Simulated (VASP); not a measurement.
Crystal: BaTiO3.

```
CELL_PARAMETERS angstrom
3.99980 0.00000 0.00000
0.00000 3.99980 0.00000
0.00000 0.00000 4.01800
ATOMIC_POSITIONS crystal
Ba 0.00000 0.00000 0.00000
Ti 0.50000 0.50000 0.49000
O 0.00000 0.50000 0.51700
O 0.50000 0.00000 0.51700
O 0.50000 0.50000 0.01900
```

Base run:

| Property | Result |
| --- | --- |
| Program | VASP 6.6.1 |
| Functional | b88 exchange, pbe correlation |
| Potentials or basis | VASP PAW PBE potentials, release 64 (Ba_sv, Ti_sv, O_h) |
| Cutoff | 1340 eV |
| k mesh | 7 × 7 × 7 |
| Occupations | fermi-dirac, width 0.05 eV |
| Spin | no spin polarisation |

Its results: band gap on the k mesh 1.87 eV (least direct gap 2.07 eV); pressure 3.6 GPa; largest force 0.301 eV/Å.

Question: The run is repeated on the same cell with these changes: functional from b88 exchange, pbe correlation to PBE; k mesh from 7 × 7 × 7 to 4 × 4 × 4. What comes out?

Answer: Band gap on the k mesh 1.77 eV (least direct gap 2.06 eV); pressure 4.0 GPa; largest force 0.322 eV/Å.

Several settings changed at once.

Caveats: the cell stands under pressure; spin-orbit coupling is left out, which moves the levels of the heavy elements; the PAW data sets were made with another functional, which shifts forces and pressure a little (at least some runs).

A k mesh can miss the band edges.

Timing: of two timed runs behind this (inputs of 5 atoms), the shorter needed 3.8 min of wall time and the longer 3.9 min, on one MPI rank of Intel Xeon Platinum 8259CL (Skylake/Cascade Lake). For example: PBE single point, 3.9 min. Launch command: `mpirun -np 1 vasp_std > vasp.out`. The hosts were shared with other jobs.
